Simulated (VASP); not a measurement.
# SiC (F-43m) in VASP: notebook

SiC is run at these levels: PBEsol; tasks: elastic constants.

Program: VASP 6.6.1. These are calculated values, not measurements. Logs are shortened: lines on timing, memory, paths and dates and some standing lists are left out, and cuts for length are marked.

### 1 The cell of the first run

It takes space group F-43m (No. 216, cubic). Conventional cell: a = 4.270 Å, b = 4.270 Å, c = 4.270 Å, α = 90.00°, β = 90.00°, γ = 90.00°. Si (site symmetry -43m) has 4 C at 1.85 Å within 2.5 Å. C (site symmetry -43m) has 4 Si at 1.85 Å within 2.5 Å.

### 2 Elastic constants, PBEsol

INCAR reads:

```
PREC     = Accurate       # precision mode
ENCUT    = 600            # plane-wave cutoff, eV
EDIFF    = 1E-8           # SCF threshold, eV
ISMEAR   = 0              # smearing method
SIGMA    = 0.01           # smearing width, eV
LREAL    = False          # projectors in reciprocal space
LASPH    = True           # aspherical terms in the spheres
NELM     = 100            # most SCF steps
ALGO     = Normal         # electronic algorithm
ISIF     = 3              # what is computed and relaxed
LWAVE    = False          # write WAVECAR
LCHARG   = False          # write CHGCAR
GGA      = PS             # functional
IBRION   = 6              # ionic algorithm
NFREE    = 2            
POTIM    = 0.015          # step
NSW      = 1              # ionic steps
```

KPOINTS reads:

```
regular mesh
0
Gamma
  10 10 10
```

POSCAR reads:

```
SiC
1.0
    0.0000000000      2.1351073225      2.1351073225
    2.1351073225      0.0000000000      2.1351073225
    2.1351073225      2.1351073225      0.0000000000
Si C
1 1
Direct
    0.0000000000      0.0000000000      0.0000000000
    0.7500000000      0.7500000000      0.7500000000
```

Potentials or basis: VASP PAW PBE potentials, release 64 (Si, C).

The run is started by

```console
$ cat potpaw_PBE.64/Si/POTCAR potpaw_PBE.64/C/POTCAR > POTCAR
$ mpirun -np 1 vasp_std > vasp.out
```

OUTCAR:

```text
PREC = Accurate
   ENCUT = 600
   EDIFF = 1E-8
   ISMEAR = 0
   LREAL = False
   LASPH = True
   NELM = 100
   ISIF = 3
   GGA = PS
   IBRION = 6
   NFREE = 2
   POTIM = 0.015
   NSW = 1

 ion  position               nearest neighbor table
   1  0.000  0.000  0.000-   2 1.85   2 1.85   2 1.85   2 1.85
   2  0.750  0.750  0.750-   1 1.85   1 1.85   1 1.85   1 1.85

  LATTYP: Found a face centered cubic cell.
 ALAT       =     4.2702146450

  Lattice vectors:

 A1 = (   0.0000000000,   2.1351073225,   2.1351073225)
 A2 = (   2.1351073225,   0.0000000000,   2.1351073225)
 A3 = (   2.1351073225,   2.1351073225,   0.0000000000)

Analysis of symmetry for initial positions (statically):
=====================================================================
 Subroutine PRICEL returns:
 Original cell was already a primitive cell.

 Routine SETGRP: Setting up the symmetry group for a
 face centered cubic supercell.

 Subroutine GETGRP returns: Found 24 space group operations
 (whereof 24 operations were pure point group operations)
 out of a pool of 48 trial point group operations.

The static configuration has the point symmetry T_d .

Analysis of symmetry for dynamics (positions and initial velocities):
=====================================================================
 Subroutine PRICEL returns:
 Original cell was already a primitive cell.

 Routine SETGRP: Setting up the symmetry group for a
 face centered cubic supercell.

 Subroutine GETGRP returns: Found 24 space group operations
 (whereof 24 operations were pure point group operations)
 out of a pool of 48 trial point group operations.

The dynamic configuration has the point symmetry T_d .

 Subroutine INISYM returns: Found 24 space group operations
 (whereof 24 operations are pure point group operations),
 and found     1 'primitive' translations

----------------------------------------------------------------------------------------

                                     Primitive cell

  volume of cell :      19.4666

  direct lattice vectors                    reciprocal lattice vectors
     0.000000000  2.135107323  2.135107323    -0.234180266  0.234180266  0.234180266
     2.135107323  0.000000000  2.135107323     0.234180266 -0.234180266  0.234180266
     2.135107323  2.135107323  0.000000000     0.234180266  0.234180266 -0.234180266

  length of vectors
     3.019497733  3.019497733  3.019497733     0.405612118  0.405612118  0.405612118

  position of ions in fractional coordinates (direct lattice)
     0.000000000  0.000000000  0.000000000
     0.750000000  0.750000000  0.750000000

  ion indices of the primitive-cell ions
   primitive index   ion index
                 1           1
                 2           2

----------------------------------------------------------------------------------------

 KPOINTS: regular mesh

Automatic generation of k-mesh.
 Grid dimensions read from file:
 generate k-points for:   10   10   10

 Generating k-lattice:

  Cartesian coordinates                     Fractional coordinates (reciprocal lattice)
    -0.023418027  0.023418027  0.023418027     0.100000000  0.000000000  0.000000000
     0.023418027 -0.023418027  0.023418027     0.000000000  0.100000000  0.000000000
     0.023418027  0.023418027 -0.023418027     0.000000000  0.000000000  0.100000000

  Length of vectors
     0.040561212  0.040561212  0.040561212

  Shift w.r.t. Gamma in fractional coordinates (k-lattice)
     0.000000000  0.000000000  0.000000000

 Subroutine IBZKPT returns following result:
 ===========================================

 Found     47 irreducible k-points:

 Following reciprocal coordinates:
            Coordinates               Weight
  0.000000  0.000000  0.000000      1.000000
  0.100000  0.000000  0.000000      8.000000
  0.200000  0.000000  0.000000      8.000000
  0.300000  0.000000  0.000000      8.000000
  0.400000  0.000000  0.000000      8.000000
[... 62 lines left out ...]
   LORBIT       =      0    0 simple, 1 ext, 2 COOP (PROOUT), +10 PAW based schemes
   GGA     = PS    functional components
   LHFCALC =     F    Hartree Fock is set to
   AEXX    =    0.0000 exact exchange contribution
   IVDW    =     0    specifies the selected vdW correction
   LEPSILON=     F    determine dielectric tensor
   LRPA    =     F    only Hartree local field effects (RPA)
 finite differences with symmetry
 non-spin polarized calculation
 Gauss-broadening in eV      SIGMA  =   0.01
  energy-cutoff  :      600.00
  volume of cell :       19.47
 maximum number of plane-waves:       666
   NGX = 13   NGY = 13   NGZ = 13

--------------------------------------- Ionic step        1  -------------------------------------------

 number of electron       7.9999999 magnetization

 Free energy of the ion-electron system (eV)
  ---------------------------------------------------
  ext. energy  EPLUGINS =         0.00000000
  ---------------------------------------------------
  free energy    TOTEN  =       -15.85922203 eV

  energy without entropy =      -15.85922203  energy(sigma->0) =      -15.85922203

------------------------ aborting loop because EDIFF is reached ----------------------------------------

  FORCE on cell =-STRESS in cart. coord.  units (eV):
  Direction    XX          YY          ZZ          XY          YZ          ZX
  --------------------------------------------------------------------------------------
  -------------------------------------------------------------------------------------
  Total        1.8531793      1.8531793      1.8531793     -0.0000000      0.0000000      0.0000000
  in kB      152.5242502    152.5242502    152.5242502     -0.0000000      0.0000000      0.0000000
  external PRESSURE =     152.5242502 kB  Pullay stress =       0.0000000 kB
[... 89 lines left out ...]
  FREE ENERGIE OF THE ION-ELECTRON SYSTEM (eV)
  ---------------------------------------------------
  free  energy   TOTEN  =       -15.8253155492 eV

  energy  without entropy=      -15.8253155492  energy(sigma->0) =      -15.82531555

[... ionic steps 4 to 14 ...]

--------------------------------------- Ionic step       15  -------------------------------------------

 number of electron       7.9999999 magnetization

------------------------ aborting loop because EDIFF is reached ----------------------------------------
[... 67 lines left out ...]
--------------------------------------- Ionic step       17  -------------------------------------------

 number of electron       7.9999999 magnetization

 Free energy of the ion-electron system (eV)
  ---------------------------------------------------
  ext. energy  EPLUGINS =         0.00000000
  ---------------------------------------------------
  free energy    TOTEN  =       -15.85674894 eV

  energy without entropy =      -15.85674894  energy(sigma->0) =      -15.85674894

 E-fermi :   8.9319     XC(G=0): -11.7697

 val. band max:        8.8271025016   @ k =   0.0000   0.0000   0.0000
 cond. band min:       9.9317255370   @ k =   0.5000   0.5000   0.0000
 fundamental gap:      1.1046230354
 Fermi energy:         8.9318894244

 k-point     1 :       0.0000    0.0000    0.0000
  band No.  band energies     occupation
      1      -7.1566      2.00000
      2       8.6836      2.00000
      3       8.7565      2.00000
      4       8.8271      2.00000
      5      15.6558      0.00000
      6      16.4070      0.00000
      7      16.4328      0.00000
      8      16.4602      0.00000
[... 243 lines left out ...]
 k-point    24 :       0.4000    0.3000    0.0000
  band No.  band energies     occupation
      1      -3.8346      2.00000
      2       3.1179      2.00000
      3       5.4248      2.00000
      4       6.0167      2.00000
      5      11.5606      0.00000
      6      14.5197      0.00000
      7      20.9775      0.00000
      8      21.1828      0.00000

 [... further k-points ...]

------------------------ aborting loop because EDIFF is reached ----------------------------------------

  FORCE on cell =-STRESS in cart. coord.  units (eV):
  Direction    XX          YY          ZZ          XY          YZ          ZX
  --------------------------------------------------------------------------------------
  -------------------------------------------------------------------------------------
  Total        1.8523976      1.8593707      1.8593707      0.0000000     -0.1808427      0.0000000
  in kB      152.4599109    153.0338289    153.0338289      0.0000000    -14.8840939      0.0000000
  external PRESSURE =     152.8425229 kB  Pullay stress =       0.0000000 kB
[... 17 lines left out ...]
  FREE ENERGIE OF THE ION-ELECTRON SYSTEM (eV)
  ---------------------------------------------------
  free  energy   TOTEN  =       -15.8567489362 eV

  energy  without entropy=      -15.8567489362  energy(sigma->0) =      -15.85674894

 INTERNAL STRAIN TENSORS FROM STRAINED CELLS
 ============================================

 INTERNAL STRAIN TENSOR FOR ION    1 for displacements in x,y,z  (eV/Angst):
          X           Y           Z          XY          YZ          ZX
  --------------------------------------------------------------------------------
  x    -0.00000    -0.00000     0.00000     0.00000   -12.05123    -0.00000
  y    -0.00000    -0.00000     0.00000     0.00000     0.00000   -12.05130
  z     0.00000    -0.00000    -0.00000   -12.05125     0.00000    -0.00000

 INTERNAL STRAIN TENSORS FROM DISPLACED ATOMS
 ============================================

 INTERNAL STRAIN TENSOR FOR ION    1 for displacements in x,y,z  (eV/Angst):
          X           Y           Z          XY          YZ          ZX
  --------------------------------------------------------------------------------
  x    -0.00000     0.00000     0.00000     0.00000   -12.06802     0.00000
  y     0.00000     0.00000     0.00000     0.00000     0.00000   -12.06802
  z     0.00000     0.00000    -0.00000   -12.06802     0.00000     0.00000

 INTERNAL STRAIN TENSOR FOR ION    2 for displacements in x,y,z  (eV/Angst):
          X           Y           Z          XY          YZ          ZX
  --------------------------------------------------------------------------------
  x     0.00000     0.00000     0.00000     0.00000    12.05452     0.00000
  y     0.00000     0.00000     0.00000     0.00000     0.00000    12.05452
  z     0.00000     0.00000     0.00000    12.05452     0.00000     0.00000

 Eigenvectors and eigenvalues of the dynamical matrix
 ----------------------------------------------------

   1 f  =   25.269133 THz   158.770646 2PiTHz  842.887552 cm-1   104.504690 meV
             X         Y         Z           dx          dy          dz
      0.000000  0.000000  0.000000    -0.547344    0.000000    0.000000
      3.202661  3.202661  3.202661     0.836908    0.000000    0.000000
[... 21 lines left out ...]
   6 f/i=    0.000811 THz     0.005093 2PiTHz    0.027037 cm-1     0.003352 meV
             X         Y         Z           dx          dy          dz
      0.000000  0.000000  0.000000    -0.836908    0.000000    0.000000
      3.202661  3.202661  3.202661    -0.547344    0.000000    0.000000

--------------------------------------------------------------------------------------------------------

 ELASTIC MODULI CONTR FROM IONIC RELAXATION (kBar)
 Direction    XX          YY          ZZ          XY          YZ          ZX
 --------------------------------------------------------------------------------
 XX          -0.0000     -0.0000      0.0000      0.0000     -0.0000      0.0000
 YY          -0.0000     -0.0000      0.0000      0.0000     -0.0000     -0.0000
 ZZ           0.0000      0.0000     -0.0000     -0.0000      0.0000      0.0000
 XY           0.0000      0.0000     -0.0000   -544.7077      0.0000      0.0000
 YZ          -0.0000     -0.0000      0.0000      0.0000   -544.7077      0.0000
 ZX           0.0000     -0.0000      0.0000      0.0000      0.0000   -544.7077
 --------------------------------------------------------------------------------

 TOTAL ELASTIC MODULI (kBar)
 Direction    XX          YY          ZZ          XY          YZ          ZX
 --------------------------------------------------------------------------------
 XX        4302.4907   1784.6134   1784.6134      0.0000     -0.0000     -0.0000
 YY        1784.6134   4302.4907   1784.6134     -0.0000     -0.0000     -0.0000
 ZZ        1784.6134   1784.6134   4302.4907     -0.0000      0.0000      0.0000
 XY           0.0000     -0.0000     -0.0000   2672.6528      0.0000      0.0000
 YZ          -0.0000     -0.0000      0.0000      0.0000   2672.6528      0.0000
 ZX          -0.0000     -0.0000      0.0000      0.0000      0.0000   2672.6528
 --------------------------------------------------------------------------------
```

Wall time 1.7 min (1 thread of Intel Xeon 6975P-C (Granite Rapids), shared host); peak memory 0.23 GiB.

What came out:

* Elastic constants C11, C12, C44: 446, 194, 267 GPa
* Voigt bulk modulus: 278 GPa
* Highest phonon frequency at Γ, LO-TO splitting left out: 843 cm⁻¹

Phonon frequencies in cm⁻¹ (negative: imaginary):
```
              q point        frequencies
(0.000, 0.000, 0.000)  0 0 0 843 843 843
```

Elastic tensor in Voigt notation (GPa, in the Cartesian axes of the cell as first typed):
```
446 194 194   0   0   0
194 446 194   0   0   0
194 194 446   0   0   0
  0   0   0 267   0   0
  0   0   0   0 267   0
  0   0   0   0   0 267
```

Clamped-ion elastic tensor (GPa):
```
446 194 194   0   0   0
194 446 194   0   0   0
194 194 446   0   0   0
  0   0   0 322   0   0
  0   0   0   0 322   0
  0   0   0   0   0 322
```

Pressure term: the cell is under a pressure of 15.3 GPa, the mean of the first three numbers on OUTCAR's first "in kB" line. By convention, VASP's IBRION = 6 tables give the curvature of the energy in logarithmic strain, while the moduli and stability follow from the slopes of stress against strain. In a stressed cell the two differ by the pressure in the nine constants of the upper-left block (C11, C12, …, C33). So 15.3 GPa was added to those nine, and the others, such as C44, are unchanged. That makes C11 446 GPa in place of 430, and the Voigt bulk modulus 278 GPa in place of 262. The table in the OUTCAR excerpt is as VASP printed it.

Caveat: the cell is under stress, which shifts elastic constants; the PAW data sets were made with another functional, which shifts forces and pressure a little.

### 3 Elastic constants, PBEsol

This run uses another cell than the first one, of 9.92 Å³/atom, 1.019 times its volume.

INCAR reads:

```
SYSTEM = SiC
PREC = Accurate
ENCUT = 600
EDIFF = 1E-8
ISMEAR = 0
SIGMA = 0.01
LREAL = .False.
LASPH = .True.
NELM = 60
ALGO = Normal
ISIF = 3
LWAVE = .False.
LCHARG = .False.
GGA = PS
IBRION = 6
NFREE = 2
POTIM = 0.015
NSW = 1
```

KPOINTS reads:

```
Automatic mesh
0
Gamma
  10 10 10
  0 0 0
```

POSCAR reads:

```
SiC
1.0
    0.0000000000      2.1484011783      2.1484011783
    2.1484011783      0.0000000000      2.1484011783
    2.1484011783      2.1484011783      0.0000000000
Si C
1 1
Direct
    0.0000000000      0.0000000000      0.0000000000
    0.7500000000      0.7500000000      0.7500000000
```

Potentials or basis: VASP PAW PBE potentials, release 64 (Si, C).

The run is started by

```console
$ cat potpaw_PBE.64/Si/POTCAR potpaw_PBE.64/C/POTCAR > POTCAR
$ mpirun -np 1 vasp_std > vasp.out
```

Wall time 1.7 min (1 thread of Intel Xeon 6975P-C (Granite Rapids), shared host); peak memory 0.24 GiB.

Results (log left out):

```
Elastic constants C11, C12, C44                         : 427, 175, 260 GPa
Voigt bulk modulus                                      : 259 GPa
Highest phonon frequency at Γ, LO-TO splitting left out : 825 cm⁻¹
```

Phonon frequencies in cm⁻¹ (negative: imaginary):
```
              q point        frequencies
(0.000, 0.000, 0.000)  0 0 0 825 825 825
```

Elastic tensor in Voigt notation (GPa, in the Cartesian axes of the cell as first typed):
```
427 175 175   0   0   0
175 427 175   0   0   0
175 175 427   0   0   0
  0   0   0 260   0   0
  0   0   0   0 260   0
  0   0   0   0   0 260
```

Clamped-ion elastic tensor (GPa):
```
427 175 175   0   0   0
175 427 175   0   0   0
175 175 427   0   0   0
  0   0   0 306   0   0
  0   0   0   0 306   0
  0   0   0   0   0 306
```

Pressure term: here the cell is under a pressure of 10.2 GPa, so 10.2 GPa was added to the nine constants of the upper-left block (C11, C12, …, C33). That makes C11 427 GPa in place of 417, and the Voigt bulk modulus 259 GPa in place of 249.

Caveat: the cell is under stress, which shifts elastic constants; the PAW data sets were made with another functional, which shifts forces and pressure a little.

[end of part 1 of 2]
